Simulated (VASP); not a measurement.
# P (Im-3m) in VASP: further runs, part 2 of 2

VASP 6.6.1.

### Step 4. Relaxation of cell and atoms, PBEsol, target pressure 120 GPa, at which the enthalpy is minimised

This run uses another cell than the first one, of 7.72 Å³/atom.

Input file INCAR:

```
SYSTEM = P
ALGO     = Normal         ! electronic algorithm
EDIFF    = 1E-7           ! SCF threshold, eV
EDIFFG   = -0.004         ! ionic threshold
ENCUT    = 500            ! plane-wave cutoff, eV
GGA      = PS             ! functional
GGA_COMPAT= .False.      
IBRION   = 2              ! ionic algorithm
ISIF     = 3              ! what is computed and relaxed
ISMEAR   = 0              ! smearing method
LASPH    = .True.         ! aspherical terms in the spheres
LCHARG   = .False.        ! write CHGCAR
LREAL    = .False.        ! projectors in reciprocal space
LWAVE    = .False.        ! write WAVECAR
NELM     = 120            ! most SCF steps
NELMIN   = 4            
NSW      = 70             ! ionic steps
PREC     = Accurate       ! precision mode
PSTRESS  = 1200.0       
SIGMA    = 0.1            ! smearing width, eV
```

Input file KPOINTS:

```
k-points
0
Gamma
  24 24 24
  0 0 0
```

Input file POSCAR:

```
P
1.0
   -1.2448394517      1.2448394517      1.2448394517
    1.2448394517     -1.2448394517      1.2448394517
    1.2448394517      1.2448394517     -1.2448394517
P
1
Direct
    0.0000000000      0.0000000000      0.0000000000
```

Potentials or basis: VASP PAW PBE potentials, release 64 (P).

Launch:

```bash
cat potpaw_PBE.64/P/POTCAR > POTCAR
mpirun -np 1 vasp_std > vasp.out
```

OUTCAR:

```text
SYSTEM = P
   EDIFF = 1E-7
   EDIFFG = -0.004
   ENCUT = 500
   GGA = PS
   IBRION = 2
   ISIF = 3
   ISMEAR = 0
   LASPH = .True.
   LREAL = .False.
   NELM = 120
   NELMIN = 4
   NSW = 70
   PREC = Accurate
   PSTRESS = 1200.0

 ion  position               nearest neighbor table
   1  0.000  0.000  0.000-

  LATTYP: Found a body centered cubic cell.
 ALAT       =     2.4896789034

  Lattice vectors:

 A1 = (  -1.2448394517,   1.2448394517,   1.2448394517)
 A2 = (   1.2448394517,  -1.2448394517,   1.2448394517)
 A3 = (   1.2448394517,   1.2448394517,  -1.2448394517)

Analysis of symmetry for initial positions (statically):
=====================================================================
 Subroutine PRICEL returns:
 Original cell was already a primitive cell.

 Routine SETGRP: Setting up the symmetry group for a
 body centered cubic supercell.

 Subroutine GETGRP returns: Found 48 space group operations
 (whereof 48 operations were pure point group operations)
 out of a pool of 48 trial point group operations.

The static configuration has the point symmetry O_h .

Analysis of symmetry for dynamics (positions and initial velocities):
=====================================================================
 Subroutine PRICEL returns:
 Original cell was already a primitive cell.

 Routine SETGRP: Setting up the symmetry group for a
 body centered cubic supercell.

 Subroutine GETGRP returns: Found 48 space group operations
 (whereof 48 operations were pure point group operations)
 out of a pool of 48 trial point group operations.

The dynamic configuration has the point symmetry O_h .

 Subroutine INISYM returns: Found 48 space group operations
 (whereof 48 operations are pure point group operations),
 and found     1 'primitive' translations

----------------------------------------------------------------------------------------

                                     Primitive cell

  volume of cell :       7.7161

  direct lattice vectors                    reciprocal lattice vectors
    -1.244839452  1.244839452  1.244839452     0.000000000  0.401658221  0.401658221
     1.244839452 -1.244839452  1.244839452     0.401658221  0.000000000  0.401658221
     1.244839452  1.244839452 -1.244839452     0.401658221  0.401658221  0.000000000

  length of vectors
     2.156125178  2.156125178  2.156125178     0.568030504  0.568030504  0.568030504

  position of ions in fractional coordinates (direct lattice)
     0.000000000  0.000000000  0.000000000

  ion indices of the primitive-cell ions
   primitive index   ion index
                 1           1

----------------------------------------------------------------------------------------

 KPOINTS: k-points

Automatic generation of k-mesh.
[... 45 lines left out ...]
  0.416667  0.041667  0.000000     48.000000
  0.458333  0.041667  0.000000     48.000000
 [... further k-points ...]
   k-points           NKPTS =    413   k-points in BZ     NKDIM =    413   number of bands    NBANDS=      6
   number of dos      NEDOS =    301   number of ions     NIONS =      1
   total plane-waves  NPLWV =   4096
   dimension x,y,z NGX =    16 NGY =   16 NGZ =   16
   dimension x,y,z NGXF=    32 NGYF=   32 NGZF=   32
   ions per type =               1
   NGX,Y,Z   is equivalent  to a cutoff of  12.34, 12.34, 12.34 a.u.
   NGXF,Y,Z  is equivalent  to a cutoff of  24.67, 24.67, 24.67 a.u.
 SYSTEM =  P
   PREC   = accura    normal or accurate (medium, high low for compatibility)
   ISTART =      0    job   : 0-new  1-cont  2-samecut
   ICHARG =      2    charge: 1-file 2-atom 10-const
   ISPIN  =      1    spin polarized calculation?
   LNONCOLLINEAR =      F non collinear calculations
   LSORBIT =      F    spin-orbit coupling
   LASPH  =      T    aspherical Exc in radial PAW
   ENCUT  =  500.0 eV  36.75 Ry    6.06 a.u.   3.93  3.93  3.93*2*pi/ulx,y,z
   NELM   =    120;   NELMIN=  4; NELMDL= -5     # of ELM steps
   EDIFF  = 0.1E-06   stopping-criterion for ELM
   LREAL  =      F    real-space projection
   EDIFFG = -.4E-02   stopping-criterion for IOM
   NSW    =     70    number of steps for IOM
   IBRION =      2    ionic relax: 0-MD 1-quasi-New 2-CG
   NFREE  =      1    steps in history (QN), initial steepest desc. (CG)
   ISIF   =      3    stress and relaxation
   ISYM   =      2    0-nonsym 1-usesym 2-fastsym
   POTIM  = 0.5000    time-step for ionic-motion
   TEBEG  =    0.0;   TEEND  =   0.0 temperature during run
   PSTRESS= 1200.0 pullay stress
   NELECT =       5.0000    total number of electrons
   NUPDOWN=      -1.0000    fix difference up-down
   EMIN   =  10.00;   EMAX   =-10.00  energy-range for DOS
   EFERMI =   0.00;   METHOD = LEGACY
   ISMEAR =     0;   SIGMA  =   0.10  broadening in eV -4-tet -1-fermi 0-gaus
   EFERMI_NEDOS =   21; number of points for ismear=-14 and -15
   IALGO  =     38    algorithm
   IMIX   =      4    mixing-type and parameters
     AMIX     =   0.40;   BMIX     =  1.00
     AMIX_MAG =   1.60;   BMIX_MAG =  1.00
  volume/ion in A,a.u.               =       7.72        52.07
  Fermi-wavevector in a.u.,A,eV,Ry     =   1.416657  2.677094 27.305778  2.006918
  Thomas-Fermi vector in A             =   2.537969
   LORBIT       =      0    0 simple, 1 ext, 2 COOP (PROOUT), +10 PAW based schemes
   GGA     = PS    functional components
   LHFCALC =     F    Hartree Fock is set to
   AEXX    =    0.0000 exact exchange contribution
   IVDW    =     0    specifies the selected vdW correction
   LEPSILON=     F    determine dielectric tensor
   LRPA    =     F    only Hartree local field effects (RPA)
 conjugate gradient relaxation of ions
 non-spin polarized calculation
 Gauss-broadening in eV      SIGMA  =   0.10
  energy-cutoff  :      500.00
  volume of cell :        7.72
 maximum number of plane-waves:       212
   NGX =  7   NGY =  7   NGZ =  7

--------------------------------------- Ionic step        1  -------------------------------------------

 number of electron       4.9999999 magnetization

 Free energy of the ion-electron system (eV)
  ---------------------------------------------------
  ext. energy  EPLUGINS =         0.00000000
  ---------------------------------------------------
  free energy    TOTEN  =        -2.94619783 eV

  energy without entropy =       -2.94459935  energy(sigma->0) =       -2.94539859

------------------------ aborting loop because EDIFF is reached ----------------------------------------

  FORCE on cell =-STRESS in cart. coord.  units (eV):
  Direction    XX          YY          ZZ          XY          YZ          ZX
  --------------------------------------------------------------------------------------
  -------------------------------------------------------------------------------------
  Total        9.6165168      9.6165168      9.6165168     -0.0000000      0.0000000     -0.0000000
  in kB     1996.7714265   1996.7714265   1996.7714265     -0.0000000      0.0000000     -0.0000000
  external PRESSURE =     796.7714265 kB  Pullay stress =    1200.0000000 kB
[... 94 lines left out ...]
  energy  without entropy=       -4.0973746493  energy(sigma->0) =       -4.09821685

  enthalpy is  TOTEN    =         2.6031647383 eV   P V=        6.7022237894

[... ionic steps 4 to 16 ...]

--------------------------------------- Ionic step       17  -------------------------------------------

 number of electron       5.0000002 magnetization

------------------------ aborting loop because EDIFF is reached ----------------------------------------
[... 69 lines left out ...]
--------------------------------------- Ionic step       19  -------------------------------------------

 number of electron       5.0000002 magnetization

 Free energy of the ion-electron system (eV)
  ---------------------------------------------------
  ext. energy  EPLUGINS =         0.00000000
  ---------------------------------------------------
  free energy    TOTEN  =        -3.95870650 eV

  energy without entropy =       -3.95702672  energy(sigma->0) =       -3.95786661

 E-fermi :  18.6024     XC(G=0): -13.8347

 val. band max:       18.5944099778   @ k =  -0.2917   0.2917   0.2500
 cond. band min:      18.6076553495   @ k =   0.2083   0.1667  -0.0000
 fundamental gap:      0.0132453718
 Fermi energy:        18.6024068907

 k-point     1 :       0.0000    0.0000    0.0000
  band No.  band energies     occupation
      1      -4.1682      2.00000
      2      31.9577      0.00000
      3      31.9577      0.00000
      4      31.9577      0.00000
      5      32.0046      0.00000
      6      32.0046      0.00000
[... 199 lines left out ...]
 k-point    24 :       0.4583    0.0417    0.0000
  band No.  band energies     occupation
      1       5.4195      2.00000
      2       7.1676      2.00000
      3      22.5781      0.00000
      4      24.5372      0.00000
      5      27.6664      0.00000
      6      30.0472      0.00000

 [... further k-points ...]
[... 5 lines left out ...]
  --------------------------------------------------------------------------------------
  -------------------------------------------------------------------------------------
  Total        6.5588953      6.5588953      6.5588953      0.0000000      0.0000000     -0.0000000
  in kB     1200.7104501   1200.7104501   1200.7104501      0.0000000      0.0000000     -0.0000000
  external PRESSURE =       0.7104501 kB  Pullay stress =    1200.0000000 kB
[... 20 lines left out ...]
  energy  without entropy=       -3.9570267198  energy(sigma->0) =       -3.95786661

  enthalpy is  TOTEN    =         2.5963079853 eV   P V=        6.5550144822

 reached required accuracy - stopping structural energy minimisation
```

Wall time 48 s (1 thread of Intel Xeon (Emerald Rapids), shared host); peak memory 0.12 GiB.

What came out:

- Free energy: -3.9587 eV
- Relaxed volume: 8.75 Å³/atom
- Relaxed cell: a = 2.249 Å, b = 2.249 Å, c = 2.249 Å, α = 109.47°, β = 109.47°, γ = 109.47°
- Space group after relaxing (to 0.1 Å): Im-3m (No. 229)
- Energy change on relaxing (the run minimises the enthalpy): -1012.5 meV/atom
- Ionic steps: 19
- Pressure after relaxing: 120.1 GPa
- Band gap on the k mesh: zero (an odd number of electrons rules out a gap without spin polarisation)

Step by step:
```tsv
step	energy change (eV)	largest force (eV/Å)	pressure (GPa)	volume (Å³)
1	0.0000	0.0000	199.68	7.72
2	-2.2533	0.0000	7.61	12.84
3	-1.1529	0.0000	108.94	8.95
4	-1.0262	0.0000	118.99	8.77
5	-1.0098	0.0000	120.28	8.75
6	-1.0099	0.0000	120.28	8.75
7	-1.0100	0.0000	120.27	8.75
8	-1.0100	0.0000	120.27	8.75
9	-1.0100	0.0000	120.27	8.75
10	-1.0100	0.0000	120.27	8.75
11	-1.0100	0.0000	120.27	8.75
12	-1.0100	0.0000	120.27	8.75
13	-1.0100	0.0000	120.27	8.75
14	-1.0101	0.0000	120.26	8.75
15	-1.0102	0.0000	120.26	8.75
16	-1.0103	0.0000	120.24	8.75
17	-1.0106	0.0000	120.22	8.75
18	-1.0113	0.0000	120.17	8.75
19	-1.0125	0.0000	120.07	8.75
```

Final structure:
```xyz
1
Lattice="-1.2982 1.2982 1.2982 1.2982 -1.2982 1.2982 1.2982 1.2982 -1.2982" Properties=species:S:1:pos:R:3 pbc="T T T"
P     1.2982   -1.2982    1.2982
```

Caveat: the cell is relaxed towards a set pressure, so the run minimises the enthalpy, not the energy; the PAW data sets were made with another functional, which shifts forces and pressure a little; an odd number of electrons without spin polarisation forces a metal; a magnetic or distorted state may lie lower.

### Step 5. Relaxation of cell and atoms, PBEsol, target pressure 300 GPa, at which the enthalpy is minimised

This run uses another cell than the first one, of 7.72 Å³/atom.

Input file INCAR:

```
SYSTEM = P
PREC = Accurate
ENCUT = 500
EDIFF = 1E-7
ISMEAR = 0
SIGMA = 0.1
LREAL = .FALSE.
LASPH = .TRUE.
NELM = 120
ALGO = Normal
ISIF = 3
LWAVE = .FALSE.
LCHARG = .FALSE.
GGA = PS
IBRION = 2
NSW = 70
EDIFFG = -0.004
PSTRESS = 3000.0
GGA_COMPAT = .FALSE.
NELMIN = 4
```

Input file KPOINTS:

```
regular mesh
0
G
  24 24 24
  0 0 0
```

POSCAR is that of step 4.

Launch:

```bash
cat potpaw_PBE.64/P/POTCAR > POTCAR
mpirun -np 1 vasp_std > vasp.out
```

Run time: 56 s. Hardware: 1 thread of Intel Xeon 8481C, shared host; peak memory 0.13 GiB.

It converged, with:

```yaml
Free_energy: -1.6931 eV
Relaxed_volume: 6.90 Å³/atom
Relaxed_cell: a = 2.077 Å, b = 2.077 Å, c = 2.077 Å, α = 109.47°, β = 109.47°, γ = 109.47°
Space_group_after_relaxing_to_0.1_Å: Im-3m (No. 229)
Energy_change_on_relaxing_the_run_minimises_the_enthalpy: +1253.1 meV/atom
Ionic_steps: 15
Pressure_after_relaxing: 300.0 GPa
Band_gap_on_the_k_mesh: zero (an odd number of electrons rules out a gap without spin polarisation)
```

The path:
```
step  energy change (eV)  largest force (eV/Å)  pressure (GPa)  volume (Å³)
   1              0.0000                0.0000          199.68         7.72
   2             20.9405                0.0000         2345.48         3.48
   3              0.8591                0.0000          268.85         7.12
   4              1.0957                0.0000          287.40         6.99
   5              1.2563                0.0000          300.26         6.90
   6              1.2270                0.0000          297.90         6.92
   7              1.2296                0.0000          298.11         6.91
   8              1.2375                0.0000          298.74         6.91
   9              1.2377                0.0000          298.76         6.91
  10              1.2381                0.0000          298.79         6.91
  11              1.2389                0.0000          298.85         6.91
  12              1.2405                0.0000          298.98         6.91
  13              1.2437                0.0000          299.24         6.91
  14              1.2501                0.0000          299.76         6.90
  15              1.2531                0.0000          300.00         6.90
```

Final structure:
```yaml
crystal:
  lattice:
    - [-1.19942, 1.19942, 1.19942]
    - [1.19942, -1.19942, 1.19942]
    - [1.19942, 1.19942, -1.19942]
  atoms:
    - { symbol: P, position: [0.00000, 0.00000, 0.00000] }
```

Levels at points of the mesh, in eV from the Fermi level:
```tsv
k point	band 1	band 2	band 3	band 4	band 5	band 6
(0.00, 0.00, 0.00)	-26.45	14.44	14.44	14.44	18.03	18.03
(0.50, 0.00, 0.00)	-15.19	-13.58	6.08	6.52	10.08	13.03
(0.50, 0.50, 0.50)	-4.45	-4.45	-4.45	-2.68	-2.68	4.81
```

Caveat: the cell is relaxed towards a set pressure, so the run minimises the enthalpy, not the energy; the PAW data sets were made with another functional, which shifts forces and pressure a little; an odd number of electrons without spin polarisation forces a metal; a magnetic or distorted state may lie lower.

### Step 6. Relaxation of cell and atoms, PBEsol, target pressure 400 GPa, at which the enthalpy is minimised

This run uses another cell than the first one, of 6.91 Å³/atom.

Input file INCAR:

```
SYSTEM = P
ALGO = Normal
EDIFF = 1E-7
EDIFFG = -0.004
ENCUT = 500
GGA = PS
GGA_COMPAT = .FALSE.
IBRION = 2
ISIF = 3
ISMEAR = 0
LASPH = .TRUE.
LCHARG = .FALSE.
LREAL = .FALSE.
LWAVE = .FALSE.
NELM = 120
NELMIN = 4
NSW = 70
PREC = Accurate
PSTRESS = 4000.0
SIGMA = 0.1
```

Input file KPOINTS:

```
k-points
0
G
  24 24 24
  0 0 0
```

Input file POSCAR:

```
P
1.0
   -1.1998005633      1.1998005633      1.1998005633
    1.1998005633     -1.1998005633      1.1998005633
    1.1998005633      1.1998005633     -1.1998005633
P
1
Direct
    0.0000000000      0.0000000000      0.0000000000
```

Potentials or basis: VASP PAW PBE potentials, release 64 (P).

Launch:

```bash
cat potpaw_PBE.64/P/POTCAR > POTCAR
mpirun -np 1 vasp_std > vasp.out
```

Wall time 43 s (1 thread of Intel Xeon 8481C, shared host); peak memory 0.12 GiB.

It converged, with:

| Item | Value |
| --- | --- |
| Free energy | -0.4832 eV |
| Relaxed volume | 6.34 Å³/atom |
| Relaxed cell | a = 2.020 Å, b = 2.020 Å, c = 2.020 Å, α = 109.47°, β = 109.47°, γ = 109.47° |
| Space group after relaxing (to 0.1 Å) | Im-3m (No. 229) |
| Energy change on relaxing (the run minimises the enthalpy) | +1221.3 meV/atom |
| Ionic steps | 15 |
| Pressure after relaxing | 400.0 GPa |
| Band gap on the k mesh | zero (an odd number of electrons rules out a gap without spin polarisation) |

Step by step:
| step | energy change (eV) | largest force (eV/Å) | pressure (GPa) | volume (Å³) |
| --- | --- | --- | --- | --- |
| 1 | 0.0000 | 0.0000 | 299.05 | 6.91 |
| 2 | 20.8191 | 0.0000 | 2487.65 | 3.41 |
| 3 | 0.8756 | 0.0000 | 371.12 | 6.49 |
| 4 | 1.1038 | 0.0000 | 390.07 | 6.39 |
| 5 | 1.2232 | 0.0000 | 400.17 | 6.34 |
| 6 | 1.1959 | 0.0000 | 397.85 | 6.35 |
| 7 | 1.1990 | 0.0000 | 398.11 | 6.35 |
| 8 | 1.2085 | 0.0000 | 398.91 | 6.35 |
| 9 | 1.2087 | 0.0000 | 398.93 | 6.35 |
| 10 | 1.2092 | 0.0000 | 398.98 | 6.35 |
| 11 | 1.2104 | 0.0000 | 399.08 | 6.35 |
| 12 | 1.2128 | 0.0000 | 399.28 | 6.35 |
| 13 | 1.2175 | 0.0000 | 399.68 | 6.35 |
| 14 | 1.2270 | 0.0000 | 400.48 | 6.34 |
| 15 | 1.2213 | 0.0000 | 400.00 | 6.34 |

Final structure:
```
P
1.0
    -1.16622    1.16622    1.16622
     1.16622   -1.16622    1.16622
     1.16622    1.16622   -1.16622
P
1
Direct
  0.00000 0.00000 0.00000
```

Levels at points of the mesh, in eV from the Fermi level:
```
           k point  band 1  band 2  band 3  band 4  band 5  band 6
(0.00, 0.00, 0.00)  -27.81   14.90   14.90   14.90   20.04   20.04
(0.50, 0.00, 0.00)  -16.13  -14.12    5.95    7.38   10.81   14.01
(0.50, 0.50, 0.50)   -4.53   -4.53   -4.53   -3.39   -3.39    6.59
```

Caveat: the cell is relaxed towards a set pressure, so the run minimises the enthalpy, not the energy; the PAW data sets were made with another functional, which shifts forces and pressure a little; an odd number of electrons without spin polarisation forces a metal; a magnetic or distorted state may lie lower.

### Step 7. Summary

| cell | gap on the mesh (eV) | pressure (GPa) |
| --- | --- | --- |
| relaxed to 48 GPa from a = 2.391 Å, angles 109.5°, 1 atom | none | 48.0 |
| relaxed to 300 GPa from a = 2.078 Å, angles 109.5°, 1 atom | none | 300.0 |
| relaxed to 120 GPa from a = 2.156 Å, angles 109.5°, 1 atom | none | 120.1 |
| relaxed to 300 GPa from a = 2.156 Å, angles 109.5°, 1 atom | none | 300.0 |
| relaxed to 400 GPa from a = 2.078 Å, angles 109.5°, 1 atom | none | 400.0 |

Alike in all rows: task relaxation of cell and atoms; level PBEsol; potentials or basis VASP PAW PBE potentials, release 64 (P); no spin polarisation; k mesh 24 × 24 × 24; cutoff (eV) 500; smearing gaussian 0.1 eV.

Caveats: the cell is relaxed towards a set pressure, so the run minimises the enthalpy, not the energy; the PAW data sets were made with another functional, which shifts forces and pressure a little; an odd number of electrons without spin polarisation forces a metal; a magnetic or distorted state may lie lower.

Total energies depend on the potentials used, so only differences within one code and one set of settings carry meaning.

The gap in the log of VASP goes by the Fermi energy; the results here count the filled bands.